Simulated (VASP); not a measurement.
# SiC (P6_3mc) in VASP: a series of runs

Runs on SiC. Level: PBE. Tasks: single point.

Everything below comes from runs of VASP 6.6.1. Logs are shortened: lines on timing, memory, paths and dates and some standing lists are left out, and cuts for length are marked.

## (1) The cell of the first run

The structure is hexagonal, space group P6_3mc (No. 186). Conventional cell: a = 3.092 Å, b = 3.092 Å, c = 5.074 Å, α = 90.00°, β = 90.00°, γ = 120.00°. Si (site symmetry 3m) has 4 C at 1.89 to 1.91 Å within 2.5 Å. Within 2.5 Å of C (site symmetry 3m) lie 4 Si at 1.89 to 1.91 Å.

## (2) Single point, PBE

Input file INCAR:

```
PREC = Accurate
ENCUT = 600
EDIFF = 1E-6
ISMEAR = 0
SIGMA = 0.02
LREAL = False
LASPH = True
NELM = 120
ALGO = Normal
ISIF = 2
LWAVE = False
LCHARG = False
GGA = PE
NBANDS = 16
GGA_COMPAT = False
```

Input file KPOINTS:

```
Automatic mesh
0
Gamma
  12 12 6
```

Input file POSCAR:

```
SiC
1.0
    3.0919054422      0.0000000000      0.0000000000
   -1.5459527211      2.6776686591      0.0000000000
    0.0000000000      0.0000000000      5.0742421309
Si C
2 2
Direct
    0.3333333333      0.6666666667      0.0005820815
    0.6666666667      0.3333333333      0.5005820815
    0.3333333333      0.6666666667      0.3764179185
    0.6666666667      0.3333333333      0.8764179185
```

Potentials or basis: VASP PAW PBE potentials, release 64 (Si, C).

Started as:

```sh
> cat potpaw_PBE.64/Si/POTCAR potpaw_PBE.64/C/POTCAR > POTCAR
> mpirun -np 1 vasp_std > vasp.out
```

OUTCAR:

```text
PREC = Accurate
   ENCUT = 600
   EDIFF = 1E-6
   ISMEAR = 0
   LREAL = False
   LASPH = True
   NELM = 120
   ISIF = 2
   GGA = PE

 ion  position               nearest neighbor table
   1  0.333  0.667  0.001-   4 1.89   4 1.89   4 1.89   3 1.91   2 3.10   2 3.10   2 3.10   2 3.10
                             2 3.10   2 3.10
   2  0.667  0.333  0.501-   3 1.89   3 1.89   3 1.89   4 1.91   1 3.10   1 3.10   1 3.10   1 3.10
                             1 3.10   1 3.10
   3  0.333  0.667  0.376-   2 1.89   2 1.89   2 1.89   1 1.91
   4  0.667  0.333  0.876-   1 1.89   1 1.89   1 1.89   2 1.91

  LATTYP: Found a hexagonal cell.
 ALAT       =     3.0919054422
 C/A-ratio  =     1.6411375528

  Lattice vectors:

 A1 = (   3.0919054422,   0.0000000000,   0.0000000000)
 A2 = (  -1.5459527211,   2.6776686591,   0.0000000000)
 A3 = (   0.0000000000,   0.0000000000,   5.0742421309)

Analysis of symmetry for initial positions (statically):
=====================================================================
 Subroutine PRICEL returns:
 Original cell was already a primitive cell.

 Routine SETGRP: Setting up the symmetry group for a
 hexagonal supercell.

 Subroutine GETGRP returns: Found 12 space group operations
 (whereof  6 operations were pure point group operations)
 out of a pool of 24 trial point group operations.

The static configuration has the point symmetry C_3v.
 The point group associated with its full space group is C_6v.

Analysis of symmetry for dynamics (positions and initial velocities):
=====================================================================
 Subroutine PRICEL returns:
 Original cell was already a primitive cell.

 Routine SETGRP: Setting up the symmetry group for a
 hexagonal supercell.

 Subroutine GETGRP returns: Found 12 space group operations
 (whereof  6 operations were pure point group operations)
 out of a pool of 24 trial point group operations.

The dynamic configuration has the point symmetry C_3v.
 The point group associated with its full space group is C_6v.

 Subroutine INISYM returns: Found 12 space group operations
 (whereof  6 operations are pure point group operations),
 and found     1 'primitive' translations

----------------------------------------------------------------------------------------

                                     Primitive cell

  volume of cell :      42.0101

  direct lattice vectors                    reciprocal lattice vectors
     3.091905442  0.000000000  0.000000000     0.323425156  0.186729601  0.000000000
    -1.545952721  2.677668659  0.000000000     0.000000000  0.373459202  0.000000000
     0.000000000  0.000000000  5.074242131     0.000000000  0.000000000  0.197073765

  length of vectors
     3.091905442  3.091905442  5.074242131     0.373459202  0.373459202  0.197073765

  position of ions in fractional coordinates (direct lattice)
     0.333333333  0.666666667  0.000582081
     0.666666667  0.333333333  0.500582081
     0.333333333  0.666666667  0.376417919
     0.666666667  0.333333333  0.876417919

  ion indices of the primitive-cell ions
   primitive index   ion index
                 1           1
                 2           2
                 3           3
                 4           4

----------------------------------------------------------------------------------------

 KPOINTS: Automatic mesh

Automatic generation of k-mesh.
 Grid dimensions read from file:
 generate k-points for:   12   12    6

 Generating k-lattice:

  Cartesian coordinates                     Fractional coordinates (reciprocal lattice)
     0.026952096  0.015560800  0.000000000     0.083333333  0.000000000  0.000000000
     0.000000000  0.031121600  0.000000000     0.000000000  0.083333333  0.000000000
     0.000000000  0.000000000  0.032845627     0.000000000  0.000000000  0.166666667

  Length of vectors
     0.031121600  0.031121600  0.032845627

  Shift w.r.t. Gamma in fractional coordinates (k-lattice)
     0.000000000  0.000000000  0.000000000

 Subroutine IBZKPT returns following result:
 ===========================================

 Found     76 irreducible k-points:

 Following reciprocal coordinates:
            Coordinates               Weight
  0.000000  0.000000  0.000000      1.000000
  0.083333  0.000000  0.000000      6.000000
  0.166667  0.000000  0.000000      6.000000
  0.250000  0.000000  0.000000      6.000000
  0.333333  0.000000  0.000000      6.000000
  0.416667  0.000000  0.000000      6.000000
[... 16 lines left out ...]
  0.250000  0.000000  0.166667     12.000000
  0.333333  0.000000  0.166667     12.000000
 [... further k-points ...]
   k-points           NKPTS =     76   k-points in BZ     NKDIM =     76   number of bands    NBANDS=     16
   number of dos      NEDOS =    301   number of ions     NIONS =      4
   total plane-waves  NPLWV =  32928
   dimension x,y,z NGX =    28 NGY =   28 NGZ =   42
   dimension x,y,z NGXF=    56 NGYF=   56 NGZF=   84
   ions per type =               2   2
   NGX,Y,Z   is equivalent  to a cutoff of  15.06, 15.06, 13.76 a.u.
   NGXF,Y,Z  is equivalent  to a cutoff of  30.11, 30.11, 27.52 a.u.
 SYSTEM =  unknown system
   PREC   = accura    normal or accurate (medium, high low for compatibility)
   ISTART =      0    job   : 0-new  1-cont  2-samecut
   ICHARG =      2    charge: 1-file 2-atom 10-const
   ISPIN  =      1    spin polarized calculation?
   LNONCOLLINEAR =      F non collinear calculations
   LSORBIT =      F    spin-orbit coupling
   LASPH  =      T    aspherical Exc in radial PAW
   ENCUT  =  600.0 eV  44.10 Ry    6.64 a.u.   6.18  6.18 10.13*2*pi/ulx,y,z
   NELM   =    120;   NELMIN=  2; NELMDL= -5     # of ELM steps
   EDIFF  = 0.1E-05   stopping-criterion for ELM
   LREAL  =      F    real-space projection
   EDIFFG = 0.1E-04   stopping-criterion for IOM
   NSW    =      0    number of steps for IOM
   IBRION =     -1    ionic relax: 0-MD 1-quasi-New 2-CG
   NFREE  =      0    steps in history (QN), initial steepest desc. (CG)
   ISIF   =      2    stress and relaxation
   ISYM   =      2    0-nonsym 1-usesym 2-fastsym
   POTIM  = 0.5000    time-step for ionic-motion
   TEBEG  =    0.0;   TEEND  =   0.0 temperature during run
   PSTRESS=    0.0 pullay stress
   NELECT =      16.0000    total number of electrons
   NUPDOWN=      -1.0000    fix difference up-down
   EMIN   =  10.00;   EMAX   =-10.00  energy-range for DOS
   EFERMI =   0.00;   METHOD = LEGACY
   ISMEAR =     0;   SIGMA  =   0.02  broadening in eV -4-tet -1-fermi 0-gaus
   EFERMI_NEDOS =   21; number of points for ismear=-14 and -15
   IALGO  =     38    algorithm
   IMIX   =      4    mixing-type and parameters
     AMIX     =   0.40;   BMIX     =  1.00
     AMIX_MAG =   1.60;   BMIX_MAG =  1.00
  volume/ion in A,a.u.               =      10.50        70.87
  Fermi-wavevector in a.u.,A,eV,Ry     =   1.186670  2.242482 19.159540  1.408186
  Thomas-Fermi vector in A             =   2.322838
   LORBIT       =      0    0 simple, 1 ext, 2 COOP (PROOUT), +10 PAW based schemes
   GGA     = PE    functional components
   LHFCALC =     F    Hartree Fock is set to
   AEXX    =    0.0000 exact exchange contribution
   IVDW    =     0    specifies the selected vdW correction
   LEPSILON=     F    determine dielectric tensor
   LRPA    =     F    only Hartree local field effects (RPA)
 non-spin polarized calculation
 Gauss-broadening in eV      SIGMA  =   0.02
  energy-cutoff  :      600.00
  volume of cell :       42.01
 maximum number of plane-waves:      1420
 NGX is ok and might be reduce to    28

 number of electron      16.0000000 magnetization

 Free energy of the ion-electron system (eV)
  ---------------------------------------------------
  ext. energy  EPLUGINS =         0.00000000
  ---------------------------------------------------
  free energy    TOTEN  =       -30.11300166 eV

  energy without entropy =      -30.11300166  energy(sigma->0) =      -30.11300166

 E-fermi :   8.2510     XC(G=0): -11.2827

 val. band max:        8.0836361575   @ k =   0.0000   0.0000   0.0000
 cond. band min:      10.3875579341   @ k =   0.3333   0.3333   0.0000
 fundamental gap:      2.3039217766
 Fermi energy:         8.2509792368

 k-point     1 :       0.0000    0.0000    0.0000
  band No.  band energies     occupation
      1      -7.3617      2.00000
      2      -3.8527      2.00000
      3      -0.5246      2.00000
      4       6.7744      2.00000
      5       6.7744      2.00000
      6       7.9736      2.00000
[... 8 lines left out ...]
     15      16.9322      0.00000
     16      19.2968      0.00000

 k-point     2 :       0.0833    0.0000    0.0000
  band No.  band energies     occupation
      1      -7.2427      2.00000
      2      -3.7510      2.00000
      3      -0.4156      2.00000
      4       6.0941      2.00000
      5       6.5666      2.00000
      6       7.6197      2.00000
[... 8 lines left out ...]
     15      17.2338      0.00000
     16      18.4301      0.00000

 k-point     3 :       0.1667    0.0000    0.0000
  band No.  band energies     occupation
      1      -6.8887      2.00000
      2      -3.4550      2.00000
      3      -0.0979      2.00000
      4       4.6197      2.00000
      5       6.0961      2.00000
      6       6.5061      2.00000
[... 8 lines left out ...]
     15      17.5664      0.00000
     16      17.9035      0.00000

 k-point     4 :       0.2500    0.0000    0.0000
  band No.  band energies     occupation
      1      -6.3111      2.00000
      2      -3.0016      2.00000
      3       0.3789      2.00000
      4       3.0206      2.00000
      5       5.1282      2.00000
      6       5.5847      2.00000
[... 8 lines left out ...]
     15      18.0453      0.00000
     16      18.8044      0.00000
[... 324 lines left out ...]
 k-point    22 :       0.1667    0.0000    0.1667
  band No.  band energies     occupation
      1      -6.7561      2.00000
      2      -3.9633      2.00000
      3       0.6041      2.00000
      4       4.7407      2.00000
      5       6.1214      2.00000
      6       6.1858      2.00000
[... 8 lines left out ...]
     15      17.7358      0.00000
     16      18.2673      0.00000

 k-point    23 :       0.2500    0.0000    0.1667
  band No.  band energies     occupation
      1      -6.1806      2.00000
      2      -3.4731      2.00000
      3       0.9629      2.00000
      4       3.2241      2.00000
      5       4.7434      2.00000
      6       5.6812      2.00000
[... 8 lines left out ...]
     15      18.7507      0.00000
     16      18.7716      0.00000

 k-point    24 :       0.3333    0.0000    0.1667
  band No.  band energies     occupation
      1      -5.4116      2.00000
      2      -2.8958      2.00000
      3       0.8009      2.00000
      4       2.5080      2.00000
      5       3.3294      2.00000
      6       5.2621      2.00000
[... 8 lines left out ...]
     15      19.2414      0.00000
     16      20.0218      0.00000

 [... further k-points ...]

------------------------ aborting loop because EDIFF is reached ----------------------------------------

  FORCE on cell =-STRESS in cart. coord.  units (eV):
  Direction    XX          YY          ZZ          XY          YZ          ZX
  --------------------------------------------------------------------------------------
  -------------------------------------------------------------------------------------
  Total       -0.0475325     -0.0475325     -0.0448476      0.0000000      0.0000000      0.0000000
  in kB       -1.8127862     -1.8127862     -1.7103914      0.0000000      0.0000000      0.0000000
  external PRESSURE =      -1.7786546 kB  Pullay stress =       0.0000000 kB

 VOLUME and BASIS-vectors are now :
 -----------------------------------------------------------------------------
  energy-cutoff  :      600.00
  volume of cell :       42.01
      direct lattice vectors                 reciprocal lattice vectors
     3.091905442  0.000000000  0.000000000     0.323425156  0.186729601  0.000000000
    -1.545952721  2.677668659  0.000000000     0.000000000  0.373459202  0.000000000
     0.000000000  0.000000000  5.074242131     0.000000000  0.000000000  0.197073765

 POSITION                                       TOTAL-FORCE (eV/Angst)
 -----------------------------------------------------------------------------------
     -0.00000      1.78511      0.00295        -0.000000     -0.000000     -0.000126
      1.54595      0.89256      2.54007         0.000000      0.000000     -0.000126
     -0.00000      1.78511      1.91004         0.000000      0.000000      0.000126
      1.54595      0.89256      4.44716        -0.000000      0.000000      0.000126
 -----------------------------------------------------------------------------------
    total drift:                               -0.000000      0.000000     -0.000162

  FREE ENERGIE OF THE ION-ELECTRON SYSTEM (eV)
  ---------------------------------------------------
  free  energy   TOTEN  =       -30.1130016560 eV

  energy  without entropy=      -30.1130016560  energy(sigma->0) =      -30.11300166
```

Wall time 81 s (1 thread of Intel Xeon 8259CL, shared host); peak memory 0.2 GiB.

Results:

```
Free energy            : -30.1130 eV
Pressure               : -0.2 GPa
Band gap on the k mesh : 2.30 eV (least direct gap 3.94 eV)
```

Levels at points of the mesh, in eV from the valence-band top:
| k point | band 6 | band 7 | band 8 | band 9 | band 10 | band 11 |
| --- | --- | --- | --- | --- | --- | --- |
| (0.00, 0.00, 0.00) | -0.11 | 0.00 | 0.00 | 4.67 | 6.04 | 6.58 |
| (0.50, 0.00, 0.00) | -3.29 | -3.24 | -1.19 | 2.75 | 4.21 | 6.76 |
| (0.00, 0.00, 0.50) | -0.71 | -0.71 | -0.71 | 5.76 | 5.76 | 7.27 |
| (0.50, 0.00, 0.50) | -2.42 | -2.31 | -2.31 | 3.25 | 3.25 | 5.19 |

A k mesh can miss the band edges.

## (3) Single point, PBE

Input file INCAR:

```
SYSTEM = SiC
PREC = Accurate
ENCUT = 600
EDIFF = 1E-6
ISMEAR = 0
SIGMA = 0.02
LREAL = .False.
LASPH = .True.
NELM = 120
ALGO = Normal
ISIF = 2
LWAVE = .False.
LCHARG = .False.
GGA = PE
NBANDS = 16
GGA_COMPAT = .False.
```

Input file KPOINTS:

```
Automatic mesh
0
Gamma
  12 12 6
  0 0 0
```

POSCAR is that of step 2.

Potentials or basis: VASP PAW PBE potentials, release 64 (Si, C).

Started as:

```sh
> cat potpaw_PBE.64/Si/POTCAR potpaw_PBE.64/C/POTCAR > POTCAR
> mpirun -np 1 vasp_std > vasp.out
```

It took 80 s on 1 thread of Intel Xeon 8259CL, shared host; peak memory 0.2 GiB.

Results (log left out):

```yaml
Free_energy: -30.1130 eV
Pressure: -0.2 GPa
Band_gap_on_the_k_mesh: 2.30 eV (least direct gap 3.94 eV)
```

Levels at points of the mesh, in eV from the valence-band top:
| k point | band 4 | band 5 | band 6 | band 7 | band 8 | band 9 | band 10 | band 11 | band 12 | band 13 |
| --- | --- | --- | --- | --- | --- | --- | --- | --- | --- | --- |
| (0.00, 0.00, 0.00) | -1.31 | -1.31 | -0.11 | 0.00 | 0.00 | 4.67 | 6.04 | 6.58 | 6.58 | 7.62 |
| (0.50, 0.00, 0.00) | -6.25 | -5.37 | -3.29 | -3.24 | -1.19 | 2.75 | 4.21 | 6.76 | 7.07 | 9.91 |
| (0.00, 0.00, 0.50) | -4.41 | -0.71 | -0.71 | -0.71 | -0.71 | 5.76 | 5.76 | 7.27 | 7.27 | 7.27 |
| (0.50, 0.00, 0.50) | -8.19 | -2.42 | -2.42 | -2.31 | -2.31 | 3.25 | 3.25 | 5.19 | 5.19 | 10.26 |

A k mesh can miss the band edges.
